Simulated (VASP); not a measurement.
# CO2 (Cmce) in VASP: further runs

The runs below take CO2 through relaxation of cell and atoms, single point, with PBEsol, PBE.

Everything below comes from runs of VASP 6.6.1. Logs are shortened: lines on timing, memory, paths and dates and some standing lists are left out, and cuts for length are marked.

## (1) The cell of the first run

It takes space group Cmce (No. 64, orthorhombic). The conventional cell has a = 5.272 Å, b = 4.775 Å, c = 6.587 Å, α = 90.00°, β = 90.00°, γ = 90.00°. Within 1.6 Å of O (site symmetry m) lie 1 C at 1.17 Å. C (site symmetry 2/m) has 2 O at 1.17 Å within 1.6 Å.

## (2) Relaxation of cell and atoms, PBEsol, target pressure 10 GPa, at which the enthalpy is minimised

The input, INCAR:

```
SYSTEM = CO2
PREC = Accurate
ENCUT = 600
EDIFF = 1E-6
ISMEAR = -1
SIGMA = 0.05
LREAL = .FALSE.
LASPH = .TRUE.
NELM = 80
ALGO = Normal
ISIF = 3
LWAVE = .FALSE.
LCHARG = .FALSE.
GGA = PS
IBRION = 2
NSW = 60
EDIFFG = -0.01
PSTRESS = 100.0
```

The input, KPOINTS:

```
Automatic mesh
0
G
  8 8 4
  0 0 0
```

The input, POSCAR:

```
CO2
1.0
    2.6359112300     -2.3873781200      0.0000000000
    2.6359112300      2.3873781200      0.0000000000
    0.0000000000      0.0000000000      6.5871749100
O C
4 2
Direct
    0.3065085700      0.6934914300      0.6081566100
    0.6934914300      0.3065085700      0.3918433900
    0.1934914300      0.8065085700      0.1081566100
    0.8065085700      0.1934914300      0.8918433900
    0.5000000000      0.5000000000      0.5000000000
    0.0000000000      0.0000000000      0.0000000000
```

Potentials or basis: VASP PAW PBE potentials, release 64 (O, C).

Run with:

```console
$ cat potpaw_PBE.64/O/POTCAR potpaw_PBE.64/C/POTCAR > POTCAR
$ mpirun -np 1 vasp_std > vasp.out
```

OUTCAR:

```text
SYSTEM = CO2
   PREC = Accurate
   ENCUT = 600
   EDIFF = 1E-6
   ISMEAR = -1
   LREAL = .FALSE.
   LASPH = .TRUE.
   NELM = 80
   ISIF = 3
   GGA = PS
   IBRION = 2
   NSW = 60
   EDIFFG = -0.01
   PSTRESS = 100.0

 ion  position               nearest neighbor table
   1  0.307  0.693  0.608-   5 1.17
   2  0.693  0.307  0.392-   5 1.17
   3  0.193  0.807  0.108-   6 1.17
   4  0.807  0.193  0.892-   6 1.17
   5  0.500  0.500  0.500-   1 1.17   2 1.17
   6  0.000  0.000  0.000-   3 1.17   4 1.17

  LATTYP: Found a base centered orthorhombic cell.
 ALAT       =     4.7747562400
 B/A-ratio  =     1.1041029521
 C/A-ratio  =     1.3795834968

  Lattice vectors:

 A1 = (  -2.6359112300,  -2.3873781200,   0.0000000000)
 A2 = (   2.6359112300,  -2.3873781200,   0.0000000000)
 A3 = (   0.0000000000,   0.0000000000,   6.5871749100)

Analysis of symmetry for initial positions (statically):
=====================================================================
 Subroutine PRICEL returns:
 Original cell was already a primitive cell.

 Routine SETGRP: Setting up the symmetry group for a
 base centered orthorhombic supercell.

 Subroutine GETGRP returns: Found  8 space group operations
 (whereof  4 operations were pure point group operations)
 out of a pool of  8 trial point group operations.

The static configuration has the point symmetry C_2h.
 The point group associated with its full space group is D_2h.

Analysis of symmetry for dynamics (positions and initial velocities):
=====================================================================
 Subroutine PRICEL returns:
 Original cell was already a primitive cell.

 Routine SETGRP: Setting up the symmetry group for a
 base centered orthorhombic supercell.

 Subroutine GETGRP returns: Found  8 space group operations
 (whereof  4 operations were pure point group operations)
 out of a pool of  8 trial point group operations.

The dynamic configuration has the point symmetry C_2h.
 The point group associated with its full space group is D_2h.

 Subroutine INISYM returns: Found  8 space group operations
 (whereof  4 operations are pure point group operations),
 and found     1 'primitive' translations

----------------------------------------------------------------------------------------

                                     Primitive cell

  volume of cell :      82.9051

  direct lattice vectors                    reciprocal lattice vectors
     2.635911230 -2.387378120  0.000000000     0.189687723 -0.209434775  0.000000000
     2.635911230  2.387378120  0.000000000     0.189687723  0.209434775  0.000000000
     0.000000000  0.000000000  6.587174910     0.000000000  0.000000000  0.151810148

  length of vectors
     3.556346763  3.556346763  6.587174910     0.282567439  0.282567439  0.151810148

  position of ions in fractional coordinates (direct lattice)
     0.306508570  0.693491430  0.608156610
     0.693491430  0.306508570  0.391843390
     0.193491430  0.806508570  0.108156610
     0.806508570  0.193491430  0.891843390
     0.500000000  0.500000000  0.500000000
     0.000000000  0.000000000  0.000000000

  ion indices of the primitive-cell ions
   primitive index   ion index
                 1           1
                 2           2
                 3           3
                 4           4
                 5           5
                 6           6

----------------------------------------------------------------------------------------

 KPOINTS: Automatic mesh

Automatic generation of k-mesh.
 Grid dimensions read from file:
 generate k-points for:    8    8    4

 Generating k-lattice:

  Cartesian coordinates                     Fractional coordinates (reciprocal lattice)
     0.023710965 -0.026179347  0.000000000     0.125000000  0.000000000  0.000000000
     0.023710965  0.026179347  0.000000000     0.000000000  0.125000000  0.000000000
     0.000000000  0.000000000  0.037952537     0.000000000  0.000000000  0.250000000

  Length of vectors
     0.035320930  0.035320930  0.037952537

  Shift w.r.t. Gamma in fractional coordinates (k-lattice)
     0.000000000  0.000000000  0.000000000

 Subroutine IBZKPT returns following result:
 ===========================================

 Found     63 irreducible k-points:

 Following reciprocal coordinates:
            Coordinates               Weight
  0.000000  0.000000  0.000000      1.000000
  0.125000  0.000000  0.000000      4.000000
  0.250000  0.000000  0.000000      4.000000
  0.375000 -0.000000  0.000000      4.000000
  0.500000  0.000000  0.000000      2.000000
  0.125000  0.125000  0.000000      2.000000
[... 16 lines left out ...]
  0.125000  0.000000  0.250000      8.000000
  0.250000  0.000000  0.250000      8.000000
 [... further k-points ...]
   k-points           NKPTS =     63   k-points in BZ     NKDIM =     63   number of bands    NBANDS=     20
   number of dos      NEDOS =    301   number of ions     NIONS =      6
   total plane-waves  NPLWV =  42336
   dimension x,y,z NGX =    28 NGY =   28 NGZ =   54
   dimension x,y,z NGXF=    56 NGYF=   56 NGZF=  108
   ions per type =               4   2
   NGX,Y,Z   is equivalent  to a cutoff of  13.09, 13.09, 13.63 a.u.
   NGXF,Y,Z  is equivalent  to a cutoff of  26.18, 26.18, 27.26 a.u.
 SYSTEM =  CO2
   PREC   = accura    normal or accurate (medium, high low for compatibility)
   ISTART =      0    job   : 0-new  1-cont  2-samecut
   ICHARG =      2    charge: 1-file 2-atom 10-const
   ISPIN  =      1    spin polarized calculation?
   LNONCOLLINEAR =      F non collinear calculations
   LSORBIT =      F    spin-orbit coupling
   LASPH  =      T    aspherical Exc in radial PAW
   ENCUT  =  600.0 eV  44.10 Ry    6.64 a.u.   7.10  7.10 13.16*2*pi/ulx,y,z
   NELM   =     80;   NELMIN=  2; NELMDL= -5     # of ELM steps
   EDIFF  = 0.1E-05   stopping-criterion for ELM
   LREAL  =      F    real-space projection
   EDIFFG = -.1E-01   stopping-criterion for IOM
   NSW    =     60    number of steps for IOM
   IBRION =      2    ionic relax: 0-MD 1-quasi-New 2-CG
   NFREE  =      1    steps in history (QN), initial steepest desc. (CG)
   ISIF   =      3    stress and relaxation
   ISYM   =      2    0-nonsym 1-usesym 2-fastsym
   POTIM  = 0.5000    time-step for ionic-motion
   TEBEG  =    0.0;   TEEND  =   0.0 temperature during run
   PSTRESS=  100.0 pullay stress
   NELECT =      32.0000    total number of electrons
   NUPDOWN=      -1.0000    fix difference up-down
   EMIN   =  10.00;   EMAX   =-10.00  energy-range for DOS
   EFERMI =   0.00;   METHOD = LEGACY
   ISMEAR =    -1;   SIGMA  =   0.05  broadening in eV -4-tet -1-fermi 0-gaus
   EFERMI_NEDOS =   21; number of points for ismear=-14 and -15
   IALGO  =     38    algorithm
   IMIX   =      4    mixing-type and parameters
     AMIX     =   0.40;   BMIX     =  1.00
     AMIX_MAG =   1.60;   BMIX_MAG =  1.00
  volume/ion in A,a.u.               =      13.82        93.25
  Fermi-wavevector in a.u.,A,eV,Ry     =   1.191968  2.252492 19.330976  1.420787
  Thomas-Fermi vector in A             =   2.328017
   LORBIT       =      0    0 simple, 1 ext, 2 COOP (PROOUT), +10 PAW based schemes
   GGA     = PS    functional components
   LHFCALC =     F    Hartree Fock is set to
   AEXX    =    0.0000 exact exchange contribution
   IVDW    =     0    specifies the selected vdW correction
   LEPSILON=     F    determine dielectric tensor
   LRPA    =     F    only Hartree local field effects (RPA)
 conjugate gradient relaxation of ions
 non-spin polarized calculation
  energy-cutoff  :      600.00
  volume of cell :       82.91
 maximum number of plane-waves:      2800
   NGX = 15   NGY = 15   NGZ = 27

--------------------------------------- Ionic step        1  -------------------------------------------

 number of electron      32.0000011 magnetization

 Free energy of the ion-electron system (eV)
  ---------------------------------------------------
  ext. energy  EPLUGINS =         0.00000000
  ---------------------------------------------------
  free energy    TOTEN  =       -47.60076130 eV

  energy without entropy =      -47.60076130  energy(sigma->0) =      -47.60076130

------------------------ aborting loop because EDIFF is reached ----------------------------------------

  FORCE on cell =-STRESS in cart. coord.  units (eV):
  Direction    XX          YY          ZZ          XY          YZ          ZX
  --------------------------------------------------------------------------------------
  -------------------------------------------------------------------------------------
  Total        0.3860657      2.2332284      1.3535989      0.0000000      0.0000000      0.0000000
  in kB        7.4608898     43.1581223     26.1588946      0.0000000      0.0000000      0.0000000
  external PRESSURE =     -74.4073644 kB  Pullay stress =     100.0000000 kB
[... 1227 lines left out ...]
  FREE ENERGIE OF THE ION-ELECTRON SYSTEM (eV)
  ---------------------------------------------------
  free  energy   TOTEN  =       -47.2198759753 eV

  energy  without entropy=      -47.2198759753  energy(sigma->0) =      -47.21987598

  enthalpy is  TOTEN    =       -43.2909034359 eV   P V=        3.9289725394

[... ionic steps 4 to 38 ...]

--------------------------------------- Ionic step       39  -------------------------------------------

 number of electron      31.9999998 magnetization

------------------------ aborting loop because EDIFF is reached ----------------------------------------

  FORCE on cell =-STRESS in cart. coord.  units (eV):
  Direction    XX          YY          ZZ          XY          YZ          ZX
  --------------------------------------------------------------------------------------
  -------------------------------------------------------------------------------------
  Total        3.7565347      3.7663432      3.7646664      0.0000000      0.0000000      0.0000000
  in kB      100.6290030    100.8917519    100.8468339      0.0000000      0.0000000      0.0000000
  external PRESSURE =       0.7891962 kB  Pullay stress =     100.0000000 kB
[... 69 lines left out ...]
  enthalpy is  TOTEN    =       -43.3357638516 eV   P V=        3.7333838335

--------------------------------------- Ionic step       41  -------------------------------------------

 number of electron      31.9999998 magnetization

 Free energy of the ion-electron system (eV)
  ---------------------------------------------------
  ext. energy  EPLUGINS =         0.00000000
  ---------------------------------------------------
  free energy    TOTEN  =       -47.06896352 eV

  energy without entropy =      -47.06896352  energy(sigma->0) =      -47.06896352

 E-fermi :   0.4912     XC(G=0): -10.1677

 val. band max:       -0.4980541891   @ k =   0.5000   0.5000   0.0000
 cond. band min:       5.2755615473   @ k =   0.0000   0.0000   0.0000
 fundamental gap:      5.7736157364
 Fermi energy:         0.4912322834

 k-point     1 :       0.0000    0.0000    0.0000
  band No.  band energies     occupation
      1     -22.1979      2.00000
      2     -21.6754      2.00000
      3     -20.5989      2.00000
      4     -20.3275      2.00000
      5      -6.9486      2.00000
      6      -6.1947      2.00000
[... 576 lines left out ...]
  FREE ENERGIE OF THE ION-ELECTRON SYSTEM (eV)
  ---------------------------------------------------
  free  energy   TOTEN  =       -47.0689635248 eV

  energy  without entropy=      -47.0689635248  energy(sigma->0) =      -47.06896352

  enthalpy is  TOTEN    =       -43.3357835316 eV   P V=        3.7331799933

 reached required accuracy - stopping structural energy minimisation
```

Wall time 44 min (1 thread of Intel Xeon 8259CL, shared host); peak memory 0.26 GiB.

Results:

| Item | Value |
| --- | --- |
| Free energy | -47.0690 eV |
| Relaxed volume | 9.97 Å³/atom |
| Relaxed cell | a = 3.174 Å, b = 3.174 Å, c = 5.956 Å, α = 90.00°, β = 90.00°, γ = 85.29° |
| Space group after relaxing (to 0.1 Å) | Cmce (No. 64) |
| Energy change on relaxing (the run minimises the enthalpy) | +88.6 meV/atom |
| Ionic steps | 41 |
| Pressure after relaxing | 10.0 GPa |
| Largest force after relaxing | 0.004 eV/Å |
| Band gap on the k mesh | 5.77 eV (least direct gap 6.85 eV) |

Forces on the atoms (eV/Å):
```
O    0.000  0.001 -0.004
O    0.000 -0.001  0.004
O    0.000 -0.001 -0.004
O    0.000  0.001  0.004
C    0.000  0.000  0.000
C    0.000  0.000  0.000
```

Stress tensor (GPa, compression positive):
```
10.07  0.00  0.00
 0.00  9.94  0.00
 0.00  0.00 10.01
```

The path:
| step | energy change (eV) | largest force (eV/Å) | pressure (GPa) | volume (Å³) |
| --- | --- | --- | --- | --- |
| 1 | 0.0000 | 0.6386 | 2.56 | 82.91 |
| 3 | 0.3809 | 0.7886 | 10.24 | 62.95 |
| 5 | 0.5496 | 0.8366 | 13.22 | 59.88 |
| 7 | 0.5417 | 0.0101 | 10.00 | 59.82 |
| 9 | 0.5332 | 0.0303 | 10.03 | 59.91 |
| 11 | 0.5283 | 0.2077 | 10.77 | 59.91 |
| 13 | 0.5259 | 0.1576 | 10.52 | 59.95 |
| 15 | 0.5351 | 0.1068 | 10.47 | 59.78 |
| 17 | 0.5535 | 0.0202 | 10.40 | 59.47 |
| 19 | 0.5470 | 0.0599 | 10.03 | 59.58 |
| 21 | 0.5394 | 0.0224 | 10.08 | 59.69 |
| 23 | 0.5340 | 0.0244 | 10.12 | 59.78 |
| 25 | 0.5305 | 0.0177 | 9.96 | 59.84 |
| 27 | 0.5273 | 0.0199 | 10.00 | 59.89 |
| 29 | 0.5256 | 0.0186 | 9.84 | 59.91 |
| 31 | 0.5250 | 0.0156 | 9.83 | 59.92 |
| 33 | 0.5226 | 0.0064 | 9.81 | 59.96 |
| 35 | 0.5245 | 0.0106 | 9.91 | 59.93 |
| 37 | 0.5256 | 0.0208 | 9.95 | 59.91 |
| 39 | 0.5319 | 0.0188 | 10.08 | 59.81 |
| 41 | 0.5318 | 0.0042 | 10.01 | 59.81 |

Final structure:
```yaml
crystal:
  lattice:
    - [2.33496, -2.15053, 0.00000]
    - [2.33496, 2.15053, 0.00000]
    - [0.00000, 0.00000, 5.95573]
  atoms:
    - { symbol: O, position: [0.28169, 0.71831, 0.61672] }
    - { symbol: O, position: [0.71831, 0.28169, 0.38328] }
    - { symbol: O, position: [0.21831, 0.78169, 0.11671] }
    - { symbol: O, position: [0.78169, 0.21831, 0.88328] }
    - { symbol: C, position: [0.50000, 0.50000, 0.50000] }
    - { symbol: C, position: [0.00000, 0.00000, 0.00000] }
```

Caveat: the cell is relaxed towards a set pressure, so the run minimises the enthalpy, not the energy; the volume moved by over 15 % at a fixed basis, so the end points are rough; this functional lacks dispersion, which holds the molecules together, so the pressure and a relaxed volume are unreliable; the PAW data sets were made with another functional, which shifts forces and pressure a little. A k mesh can miss the band edges.

[end of part 1 of 3]
